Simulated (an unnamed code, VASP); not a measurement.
Zr2Cl: VASP beside the unnamed code

INCAR

```
PREC = Accurate ; ENCUT = 600
EDIFF = 1E-7 ; ISMEAR = 0
SIGMA = 0.1 ; LREAL = F
LASPH = T ; NELM = 60
ALGO = Normal ; ISIF = 3
LWAVE = F ; LCHARG = F
GGA = PE ; IBRION = 2
NSW = 90 ; EDIFFG = -0.04
```

File KPOINTS:

```
regular mesh
0
Gamma
  4 4 6
```

Contents of POSCAR:

```
Zr2Cl
1.0
    4.5584088200      0.0000000000      0.0000000000
    0.0000000000      4.5584088200      0.0000000000
    0.0000000000      0.0000000000      3.6844889300
Zr Cl
2 1
Direct
    0.0000000000      0.5000000000      0.5000000000
    0.5000000000      0.0000000000      0.5000000000
    0.5000000000      0.5000000000      0.0000000000
```

Input for the unnamed code:

```yaml
crystal:
  lattice:
    - [4.55840882, 0.0, 0.0]
    - [0.0, 4.55840882, 0.0]
    - [0.0, 0.0, 3.68448893]
  atoms:
    - { symbol: Zr, position: [0.0, 0.5, 0.5] }
    - { symbol: Zr, position: [0.5, 0.0, 0.5] }
    - { symbol: Cl, position: [0.5, 0.5, 0.0] }
basis:
  ecutwfc: 420
kpoints:
  mp_grid: { grid: [4, 4, 6] }
hamiltonian:
  xc: pbe
scf:
  occupations: { method: gaussian, width: 0.1 }
  lower_state_search: "off"
output:
  forces: true
  stress: true
  eigenvalues: true
relax:
  adjacent_minimum: "off"
  f_tol: 0.04
  max_steps: 70
  cell: { stress_tol: 0.4 }
```

Alike in both runs: task relaxation of cell and atoms; functional PBE; k mesh 4 × 4 × 6; occupations gaussian, width 0.1 eV; no spin polarisation.

```csv
,VASP,unnamed code
version,VASP 6.6.1,unnamed code
potentials or method,"VASP PAW PBE potentials, release 64 (Zr_sv, Cl), cutoff 600 eV","scalar-relativistic, plane waves, PAW"
valence electrons in the cell,31,31
```

The unnamed code gave:

```
gap on the k mesh at the Fermi level, each at its own relaxed structure (eV) : none
relaxed volume (Å³/atom)                                                     : 20.98
relaxed cell length with the largest relative difference (Å)                 : 3.052
```

Task: Which values does VASP return?

Result: gap on the k mesh at the Fermi level, each at its own relaxed structure (eV): none; relaxed volume (Å³/atom): 21.05; relaxed cell length with the largest relative difference (Å): 3.059.

A gap of «none» marks a metal or a gap that the smearing closes.

Noted on VASP's run: the volume moved by over 15 %.

Run times:

|  | VASP | unnamed code |
| --- | --- | --- |
| wall time | not given | 31 s |
| run on | 1 core | 1 thread |
| processor | Intel Xeon 6975P-C (Granite Rapids) | Intel Xeon at 2.5 GHz (Skylake/Cascade Lake) |
| launch command | `mpirun -np 1 vasp_std > vasp.out` | `dft run input.yaml --threads 1 --pin off --max-ram 2560MiB --backend cpu --events-out ev --progress --plain --runs-dir out` |

Each run was timed once on a host shared with other jobs, which can slow it. The unnamed code's time covers its whole relaxation, of 7 steps. The unnamed code was a development build.
